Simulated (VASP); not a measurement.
HfGe: single point with PBE

HfGe:

```xyz
2
Lattice="0.0000 3.0525 3.0525 3.0525 0.0000 3.0525 3.0525 3.0525 0.0000" Properties=species:S:1:pos:R:3 pbc="T T T"
Hf    0.0000    0.0000    0.0000
Ge    1.5262    1.5262    1.5262
```

| Item | Value |
| --- | --- |
| Program | VASP 6.6.1 |
| Task | single point |
| Functional | PBE |
| Potentials or basis | VASP PAW PBE potentials, release 64 (Hf_pv, Ge_d) |
| Cutoff | 500 eV |
| k mesh | 10 × 10 × 10 |
| Occupations | gaussian, width 0.01 eV |
| Spin | no spin polarisation |
| Dipole correction | no |
| Further INCAR settings | ALGO = Normal; EDIFF = 1e-06; NBANDS = 19 |

The pressure is -0.3 GPa and the band gap on the k mesh is 0.19 eV.

Levels at points of the mesh, in eV from the valence-band top:
```
           k point  band 8  band 9  band 10  band 11  band 12  band 13  band 14  band 15  band 16  band 17
(0.00, 0.00, 0.00)  -22.83   -8.79    -1.23    -1.23    -1.23     1.78     1.78     3.32     7.29     7.29
(0.50, 0.00, 0.00)  -22.83   -7.55    -2.80    -0.88    -0.88     1.92     2.19     2.19     4.66     4.66
(0.50, 0.50, 0.00)  -22.83   -7.07    -3.15     0.00     0.00     0.19     1.66     2.57     2.96     2.96
```

It took 31 s on 1 thread of Intel Xeon 8481C, on a shared host, peak memory 0.2 GiB.

Caveat: spin-orbit coupling is left out, which moves the levels of the heavy elements. A k mesh can miss the band edges.
